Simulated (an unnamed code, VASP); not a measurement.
# Two plane-wave programs on ZnSe

```
CELL_PARAMETERS angstrom
4.02797 0.00000 0.00000
0.00000 4.02797 0.00000
0.00000 0.00000 5.52037
ATOMIC_POSITIONS crystal
Zn 0.00000 0.00000 0.00000
Zn 0.50000 0.50000 0.00000
Se 0.00000 0.50000 0.26839
Se 0.50000 0.00000 0.73161
```

Alike in both runs: functional PBEsol; k mesh 6 × 6 × 4; no spin polarisation.

The unnamed code relaxed the structure, and its values are those at the end. VASP's run is a single point on that final structure, the one shown.

```csv
,VASP,unnamed code
version,VASP 6.6.1,unnamed code
potentials or method,"VASP PAW PBE potentials, release 64 (Zn, Se), cutoff 520 eV","plane waves, PAW"
occupations,"gaussian, width 0.01 eV",fixed
valence electrons in the cell,36,56
```

VASP gave:

| Item | Value |
| --- | --- |
| pressure (GPa) | 0.3 |
| rms of the force components (eV/Å) | 0.022 |

Which values does the unnamed code return?

Pressure (GPa): 0.0; rms of the force components (eV/Å): 0.000.

VASP's potentials were made for PBE, not for PBEsol. VASP's potentials hold 36 valence electrons a cell and the unnamed code's 56, so a difference there can come from the potentials and not from the codes.
